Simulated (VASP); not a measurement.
# LiNbO3 (P1) in VASP: further runs

Runs on LiNbO3. Level: r2SCAN. Tasks: single point.

Program: VASP 6.6.1. These are calculated values, not measurements. Logs are shortened: lines on timing, memory, paths and dates and some standing lists are left out, and cuts for length are marked.

**1. The cell of the first run**

The typed cell holds 20 atoms: a = 5.138 Å, b = 5.138 Å, c = 13.908 Å, α = 49.72°, β = 49.72°, γ = 60.00°.

**2. Single point, r2SCAN (the part above a cut slid along it)**

Contents of POSCAR:

```
LiNbO3
1.0
   -5.1379596508      0.0000000000      0.0000000000
   -2.5689798254     -4.4496035812      0.0000000000
   -8.9911724909     -5.1910558579      9.2546231399
Li Nb O
4 4 12
Direct
   -0.1622214429     -0.1622214429      0.6254933937
    0.7544285571      0.7544285571      0.1254933937
   -0.2038964429     -0.2038964429      0.3754933937
   -0.1205464429     -0.1205464429      0.8754933937
    0.3310539824      0.3310539824      0.2026738058
    0.4144039824      0.4144039824      0.7026738058
   -0.5439210176     -0.5439210176      0.9526738058
    0.3727289824      0.3727289824      0.4526738058
   -0.3971673055     -0.0394546993      0.7972792668
    0.5194826945     -0.1228046993      0.2972792668
   -0.6512757012     -0.3971673055      0.7972792668
    0.2653742988      0.5194826945      0.2972792668
   -0.0394546993     -0.6512757012      0.7972792668
   -0.1228046993      0.2653742988      0.2972792668
    0.4778076945      0.2236992988      0.0472792668
   -0.4388423055      0.3070492988      0.5472792668
    0.2236992988      0.8355203007      0.0472792668
    0.3070492988     -0.0811296993      0.5472792668
    0.8355203007      0.4778076945      0.0472792668
   -0.0811296993     -0.4388423055      0.5472792668
```

Contents of INCAR.step1:

```
PREC = Accurate
ENCUT = 520
ISMEAR = 0
SIGMA = 0.05
LREAL = Auto
LASPH = True
NELM = 100
NBANDS = 84
GGA = PE
ALGO = Normal
EDIFF = 1E-4
LWAVE = True
LCHARG = False
```

Contents of INCAR.step2:

```
PREC = Accurate
ENCUT = 520
EDIFF = 1E-7
ISMEAR = 0
SIGMA = 0.05
LREAL = Auto
LASPH = True
NELM = 100
ALGO = Normal
ISIF = 2
LWAVE = False
LCHARG = False
METAGGA = R2SCAN
LMIXTAU = True
NBANDS = 84
ISTART = 1
```

Contents of KPOINTS:

```
regular mesh
0
Gamma
  5 5 3
```

Potentials or basis: VASP PAW PBE potentials, release 64 (Li_sv, Nb_sv, O).

On the command line:

```sh
cat potpaw_PBE.64/Li_sv/POTCAR potpaw_PBE.64/Nb_sv/POTCAR potpaw_PBE.64/O/POTCAR > POTCAR
cp INCAR.step1 INCAR
mpirun -np 1 vasp_std > vasp.out
cp INCAR.step2 INCAR
mpirun -np 1 vasp_std > vasp.out
```

OUTCAR:

```text
PREC = Accurate
   ENCUT = 520
   EDIFF = 1E-7
   ISMEAR = 0
   LREAL = Auto
   LASPH = True
   NELM = 100
   ISIF = 2
   METAGGA = R2SCAN
   ISTART = 1

 ion  position               nearest neighbor table
   1  0.838  0.838  0.625-  18 2.05  16 2.05  20 2.05   9 2.24  13 2.24  11 2.24
   2  0.754  0.754  0.125-  17 2.05  15 2.05  19 2.05  10 2.24  14 2.24  12 2.24
   3  0.796  0.796  0.375-  14 2.05  12 2.05  10 2.05  20 2.24  18 2.24  16 2.24
   4  0.879  0.879  0.875-  19 1.85  13 2.05  11 2.05   9 2.05
   5  0.331  0.331  0.203-  12 1.88  10 1.88  14 1.88  19 2.14  17 2.14  15 2.14   7 2.75
   6  0.414  0.414  0.703-  11 1.88   9 1.88  13 1.88  20 2.14  18 2.14  16 2.14
   7  0.456  0.456  0.953-  15 1.09   9 2.14  13 2.14  11 2.14  17 2.43   5 2.75
   8  0.373  0.373  0.453-  16 1.88  20 1.88  18 1.88  10 2.14  14 2.14  12 2.14
   9  0.603  0.961  0.797-   6 1.88   4 2.05   7 2.14   1 2.24
  10  0.519  0.877  0.297-   5 1.88   3 2.05   8 2.14   2 2.24
  11  0.349  0.603  0.797-   6 1.88   4 2.05   7 2.14   1 2.24
  12  0.265  0.519  0.297-   5 1.88   3 2.05   8 2.14   2 2.24
  13  0.961  0.349  0.797-   6 1.88   4 2.05   7 2.14   1 2.24
  14  0.877  0.265  0.297-   5 1.88   3 2.05   8 2.14   2 2.24
  15  0.478  0.224  0.047-   7 1.09   2 2.05   5 2.14
  16  0.561  0.307  0.547-   8 1.88   1 2.05   6 2.14   3 2.24
  17  0.224  0.836  0.047-   2 2.05   5 2.14   7 2.43
  18  0.307  0.919  0.547-   8 1.88   1 2.05   6 2.14   3 2.24
  19  0.836  0.478  0.047-   4 1.85   2 2.05   5 2.14
  20  0.919  0.561  0.547-   8 1.88   1 2.05   6 2.14   3 2.24

 -----------------------------------------------------------------------------
|                                                                             |
|           W    W    AA    RRRRR   N    N  II  N    N   GGGG   !!!           |
|           W    W   A  A   R    R  NN   N  II  NN   N  G    G  !!!           |
|           W    W  A    A  R    R  N N  N  II  N N  N  G       !!!           |
|           W WW W  AAAAAA  RRRRR   N  N N  II  N  N N  G  GGG   !            |
|           WW  WW  A    A  R   R   N   NN  II  N   NN  G    G                |
|           W    W  A    A  R    R  N    N  II  N    N   GGGG   !!!           |
|                                                                             |
|     The distance between some ions is very small. Please check the          |
|     nearest-neighbor list in the OUTCAR file.                               |
|     I HOPE YOU KNOW WHAT YOU ARE DOING!                                     |
|                                                                             |
 -----------------------------------------------------------------------------

  LATTYP: Found a base centered monoclinic cell.
 ALAT       =     8.8992071624
 B/A-ratio  =     0.5773502692
 C/A-ratio  =     1.0532034852
 COS(beta)  =    -0.1582157063

  Lattice vectors:

 A1 = (   5.1379596508,   0.0000000000,   0.0000000000)
 A2 = (   2.5689798254,   4.4496035812,   0.0000000000)
 A3 = (  -1.2842330147,  -0.7414522767,   9.2546231399)

Analysis of symmetry for initial positions (statically):
=====================================================================
 Subroutine PRICEL returns:
 Original cell was already a primitive cell.

 Routine SETGRP: Setting up the symmetry group for a
 base centered monoclinic supercell.

 Subroutine GETGRP returns: Found  1 space group operations
 (whereof  1 operations were pure point group operations)
 out of a pool of  4 trial point group operations.

The static configuration has the point symmetry C_1 .

Analysis of symmetry for dynamics (positions and initial velocities):
=====================================================================
 Subroutine PRICEL returns:
 Original cell was already a primitive cell.

 Routine SETGRP: Setting up the symmetry group for a
 base centered monoclinic supercell.

 Subroutine GETGRP returns: Found  1 space group operations
 (whereof  1 operations were pure point group operations)
 out of a pool of  4 trial point group operations.

The dynamic configuration has the point symmetry C_1 .

 Subroutine INISYM returns: Found  1 space group operations
 (whereof  1 operations are pure point group operations),
 and found     1 'primitive' translations

[... 65 lines left out ...]
 generate k-points for:    5    5    3

 Generating k-lattice:

  Cartesian coordinates                     Fractional coordinates (reciprocal lattice)
    -0.038925958  0.022473912 -0.025211904     0.200000000  0.000000000  0.000000000
     0.000000000 -0.044947824 -0.025211904     0.000000000  0.200000000  0.000000000
     0.000000000  0.000000000  0.036018034     0.000000000  0.000000000  0.333333333

  Length of vectors
     0.051535881  0.051535881  0.036018034

  Shift w.r.t. Gamma in fractional coordinates (k-lattice)
     0.000000000  0.000000000  0.000000000

 Subroutine IBZKPT returns following result:
 ===========================================

 Found     38 irreducible k-points:

 Following reciprocal coordinates:
            Coordinates               Weight
  0.000000  0.000000  0.000000      1.000000
  0.200000  0.000000  0.000000      2.000000
  0.000000 -0.200000 -0.000000      2.000000
  0.400000  0.000000 -0.000000      2.000000
  0.000000 -0.400000  0.000000      2.000000
  0.200000  0.200000  0.000000      2.000000
[... 16 lines left out ...]
  0.200000  0.200000  0.333333      2.000000
  0.400000  0.200000  0.333333      2.000000
 [... further k-points ...]
   k-points           NKPTS =     38   k-points in BZ     NKDIM =     38   number of bands    NBANDS=     84
   number of dos      NEDOS =    301   number of ions     NIONS =     20
   total plane-waves  NPLWV = 172800
   dimension x,y,z NGX =    40 NGY =   40 NGZ =  108
   dimension x,y,z NGXF=    80 NGYF=   80 NGZF=  216
   ions per type =               4   4  12
   NGX,Y,Z   is equivalent  to a cutoff of  12.94, 12.94, 12.91 a.u.
   NGXF,Y,Z  is equivalent  to a cutoff of  25.89, 25.89, 25.82 a.u.
 SYSTEM =  unknown system
   PREC   = accura    normal or accurate (medium, high low for compatibility)
   ISTART =      1    job   : 0-new  1-cont  2-samecut
   ICHARG =      0    charge: 1-file 2-atom 10-const
   ISPIN  =      1    spin polarized calculation?
   LNONCOLLINEAR =      F non collinear calculations
   LSORBIT =      F    spin-orbit coupling
   LASPH  =      T    aspherical Exc in radial PAW
   ENCUT  =  520.0 eV  38.22 Ry    6.18 a.u.   9.55  9.55 25.86*2*pi/ulx,y,z
   NELM   =    100;   NELMIN=  2; NELMDL=  0     # of ELM steps
   EDIFF  = 0.1E-06   stopping-criterion for ELM
   LREAL  =      T    real-space projection
   EDIFFG = 0.1E-05   stopping-criterion for IOM
   NSW    =      0    number of steps for IOM
   IBRION =     -1    ionic relax: 0-MD 1-quasi-New 2-CG
   NFREE  =      0    steps in history (QN), initial steepest desc. (CG)
   ISIF   =      2    stress and relaxation
   ISYM   =      2    0-nonsym 1-usesym 2-fastsym
   POTIM  = 0.5000    time-step for ionic-motion
   TEBEG  =    0.0;   TEEND  =   0.0 temperature during run
   PSTRESS=    0.0 pullay stress
   NELECT =     136.0000    total number of electrons
   NUPDOWN=      -1.0000    fix difference up-down
   EMIN   =  10.00;   EMAX   =-10.00  energy-range for DOS
   EFERMI =   0.00;   METHOD = LEGACY
   ISMEAR =     0;   SIGMA  =   0.05  broadening in eV -4-tet -1-fermi 0-gaus
   EFERMI_NEDOS =   21; number of points for ismear=-14 and -15
   IALGO  =     38    algorithm
   IMIX   =      4    mixing-type and parameters
     AMIX     =   0.40;   BMIX     =  1.00
     AMIX_MAG =   1.60;   BMIX_MAG =  1.00
  volume/ion in A,a.u.               =      10.58        71.39
  Fermi-wavevector in a.u.,A,eV,Ry     =   1.412855  2.669909 27.159390  1.996159
  Thomas-Fermi vector in A             =   2.534561
   LORBIT       =      0    0 simple, 1 ext, 2 COOP (PROOUT), +10 PAW based schemes
   METAGGA = R2SCAN    functional components
   LHFCALC =     F    Hartree Fock is set to
   AEXX    =    0.0000 exact exchange contribution
   IVDW    =     0    specifies the selected vdW correction
   LEPSILON=     F    determine dielectric tensor
   LRPA    =     F    only Hartree local field effects (RPA)
 non-spin polarized calculation
 Gauss-broadening in eV      SIGMA  =   0.05
  energy-cutoff  :      520.00
  volume of cell :      211.58
 maximum number of plane-waves:      5745
 NGX is ok and might be reduce to    40
   NGX = 19   NGY = 19   NGZ = 51

 number of electron     135.9999999 magnetization

 Free energy of the ion-electron system (eV)
  ---------------------------------------------------
  ext. energy  EPLUGINS =         0.00000000
  ---------------------------------------------------
  free energy    TOTEN  =      -200.64027512 eV

  energy without entropy =     -200.64027512  energy(sigma->0) =     -200.64027512

 E-fermi :   4.6316     XC(G=0): -11.4496

 val. band max:        4.4256550249   @ k =   0.0000   0.0000   0.0000
 cond. band min:       6.4638054888   @ k =   0.4000   0.4000  -0.0000
 fundamental gap:      2.0381504638
 Fermi energy:         4.6315911198

 k-point     1 :       0.0000    0.0000    0.0000
  band No.  band energies     occupation
      1     -58.6007      2.00000
      2     -52.6139      2.00000
      3     -52.5560      2.00000
      4     -52.3944      2.00000
      5     -41.3838      2.00000
      6     -40.5858      2.00000
[... 1981 lines left out ...]
     79       9.1968      0.00000
     80      10.4753      0.00000

 [... further k-points ...]

 [bands above 80 left out]

------------------------ aborting loop because EDIFF is reached ----------------------------------------

  FORCE on cell =-STRESS in cart. coord.  units (eV):
  Direction    XX          YY          ZZ          XY          YZ          ZX
  --------------------------------------------------------------------------------------
  -------------------------------------------------------------------------------------
  Total       16.6648021     44.2089112    130.7525698    -30.6758503     69.5550531    -57.1659445
  in kB      126.1943743    334.7724053    990.1250925   -232.2931714    526.7063083   -432.8896644
  external PRESSURE =     483.6972907 kB  Pullay stress =       0.0000000 kB

 VOLUME and BASIS-vectors are now :
 -----------------------------------------------------------------------------
  energy-cutoff  :      520.00
  volume of cell :      211.58
      direct lattice vectors                 reciprocal lattice vectors
    -5.137959651  0.000000000  0.000000000    -0.194629788  0.112369561 -0.126059518
    -2.568979825 -4.449603581  0.000000000     0.000000000 -0.224739122 -0.126059518
    -8.991172491 -5.191055858  9.254623140     0.000000000  0.000000000  0.108054103

 POSITION                                       TOTAL-FORCE (eV/Angst)
 -----------------------------------------------------------------------------------
    -12.08063     -6.97475      5.78871         0.036810     -0.088947      0.101807
     -6.94267     -4.00835      1.16139        -0.686447      0.995909      0.872142
     -9.51165     -5.49155      3.47505         0.066801      0.002420      0.092711
    -14.64961     -8.45795      8.10236         0.384476      0.371796     -0.814238
     -4.37369     -2.52515      1.87567        -5.107026     -5.696241      2.914768
     -9.51165     -5.49155      6.50298        -1.761578      0.588252      0.447938
[... 12 lines left out ...]
     -5.94544     -2.37148      0.43755        -0.171794     -0.609500      0.838791
    -11.08340     -5.33789      5.06486        -0.064845      0.069436     -0.152458
 -----------------------------------------------------------------------------------
    total drift:                               -0.063129     -0.064385      0.053233

  FREE ENERGIE OF THE ION-ELECTRON SYSTEM (eV)
  ---------------------------------------------------
  free  energy   TOTEN  =      -200.6402751188 eV

  energy  without entropy=     -200.6402751187  energy(sigma->0) =     -200.64027512
```

Run time: 2.6 h. Hardware: 1 thread of Oxide Virtual Turin-like, shared host; peak memory 0.71 GiB.

What came out:

```
Free energy            : -200.6403 eV
Largest force          : 175.845 eV/Å
Band gap on the k mesh : 2.04 eV (least direct gap 2.24 eV)
```

Forces on the atoms (eV/Å):
```
Li     0.037   -0.089    0.102
Li    -0.686    0.996    0.872
Li     0.067    0.002    0.093
Li     0.384    0.372   -0.814
Nb    -5.107   -5.696    2.915
Nb    -1.762    0.588    0.448
Nb    60.390  -87.076 -140.328
Nb     0.002   -0.039    0.390
O     -0.728   -0.959   -1.808
O      0.411    0.641   -0.192
O      0.886    0.939   -1.125
O      0.223    0.007    0.028
O      1.182   -0.047    1.704
O      0.311    0.519   -0.196
O    -56.535   86.915  136.183
O      0.191    0.020   -0.235
O      0.915    3.470    1.384
O      0.054   -0.021   -0.107
O     -0.172   -0.610    0.839
O     -0.065    0.069   -0.152
```

Levels at points of the mesh, in eV from the valence-band top:
```csv
k point,band 65,band 66,band 67,band 68,band 69,band 70,band 71,band 72
"(0.00, 0.00, 0.00)",-1.16,-0.59,-0.46,0.00,2.30,2.68,3.11,3.28
```

Caveat: the cell differs from its parent crystal (the part above a cut slid along it); the cutoff is under 1.25 times the usual one of these potentials, so pressure, stress and relaxed cells hold a basis-set (Pulay) error; atoms lie so close that the PAW spheres overlap strongly, which falsifies energies and pressures; the PAW data sets were made with another functional, which shifts forces and pressure a little.

**3. Single point, r2SCAN (the part above a cut slid along it)**

Contents of POSCAR:

```
LiNbO3
1.0
   -5.1379596508      0.0000000000      0.0000000000
   -2.5689798254     -4.4496035812      0.0000000000
   -3.8537266361     -2.2249501107      9.2546231399
Li Nb O
4 4 12
Direct
    0.2547324534      0.2547324534      0.6254933937
    0.8380824534      0.8380824534      0.1254933937
    0.0464074534      0.0464074534      0.3754933937
    0.4630574534      0.4630574534      0.8754933937
    0.4661563413      0.4661563413      0.2026738058
    0.8828063413      0.8828063413      0.7026738058
    0.0911313413      0.0911313413      0.9526738058
    0.6744813413      0.6744813413      0.4526738058
    0.1342990538      0.4920116600      0.7972792668
    0.7176490538      0.0753616600      0.2972792668
   -0.1198093419      0.1342990538      0.7972792668
    0.4635406581      0.7176490538      0.2972792668
    0.4920116600     -0.1198093419      0.7972792668
    0.0753616600      0.4635406581      0.2972792668
    0.5093240538      0.2552156581      0.0472792668
   -0.0740259462      0.6718656581      0.5472792668
    0.2552156581      0.8670366600      0.0472792668
    0.6718656581      0.2836866600      0.5472792668
    0.8670366600      0.5093240538      0.0472792668
    0.2836866600     -0.0740259462      0.5472792668
```

Contents of INCAR.step1:

```
ALGO = Normal
EDIFF = 1E-4
ENCUT = 520
GGA = PE
ISMEAR = 0
LASPH = T
LCHARG = F
LREAL = Auto
LWAVE = T
NBANDS = 84
NELM = 80
PREC = Accurate
SIGMA = 0.05
```

Contents of INCAR.step2:

```
ALGO = Normal
EDIFF = 1E-6
ENCUT = 520
ISIF = 2
ISMEAR = 0
ISTART = 1
LASPH = T
LCHARG = F
LMIXTAU = T
LREAL = Auto
LWAVE = F
METAGGA = R2SCAN
NBANDS = 84
NELM = 80
PREC = Accurate
SIGMA = 0.05
```

Contents of KPOINTS:

```
k-points
0
Gamma
  5 5 3
```

Potentials or basis: VASP PAW PBE potentials, release 64 (Li_sv, Nb_sv, O).

On the command line:

```sh
cat potpaw_PBE.64/Li_sv/POTCAR potpaw_PBE.64/Nb_sv/POTCAR potpaw_PBE.64/O/POTCAR > POTCAR
cp INCAR.step1 INCAR
mpirun -np 1 vasp_std > vasp.out
cp INCAR.step2 INCAR
mpirun -np 1 vasp_std > vasp.out
```

Wall time 1.8 h (1 thread of Oxide Virtual Turin-like, shared host); peak memory 0.6 GiB.

Results (log left out):

```
Free energy            : -224.0869 eV
Largest force          : 53.161 eV/Å
Band gap on the k mesh : 1.99 eV (least direct gap 2.15 eV)
```

Forces in eV/Å, atoms in the order of the input:
```
Li   -0.002  -0.032  -0.003
Li    3.075   1.295   2.938
Li   -0.047  -0.052  -0.067
Li    0.186  -0.025  -1.358
Nb   -2.172   4.116  -0.258
Nb   -0.718   0.575  -0.076
Nb   21.380 -34.182 -34.650
Nb    0.114   0.030  -0.244
O    -0.698   0.181  -0.984
O    -0.131   0.264   0.193
O     0.197   0.739  -0.178
O    -0.017  -0.455   0.082
O     0.974  -0.420   0.663
O     0.397  -0.632  -0.017
O    -2.677   0.736   1.341
O    -0.020  -0.055   0.094
O   -20.898  26.813  31.219
O    -0.003   0.105   0.126
O     0.987   1.082   1.077
O     0.072  -0.083   0.102
```

Levels at points of the mesh, in eV from the valence-band top:
```
           k point  band 64  band 65  band 66  band 67  band 68  band 69  band 70  band 71  band 72  band 73
(0.00, 0.00, 0.00)    -1.32    -1.07    -0.92    -0.42    -0.05     2.43     2.57     3.26     3.45     3.50
```

Caveat: the cell differs from its parent crystal (the part above a cut slid along it); the cutoff is under 1.25 times the usual one of these potentials, so pressure, stress and relaxed cells hold a basis-set (Pulay) error; atoms lie so close that the PAW spheres overlap strongly, which falsifies energies and pressures; the PAW data sets were made with another functional, which shifts forces and pressure a little. A k mesh can miss the band edges.
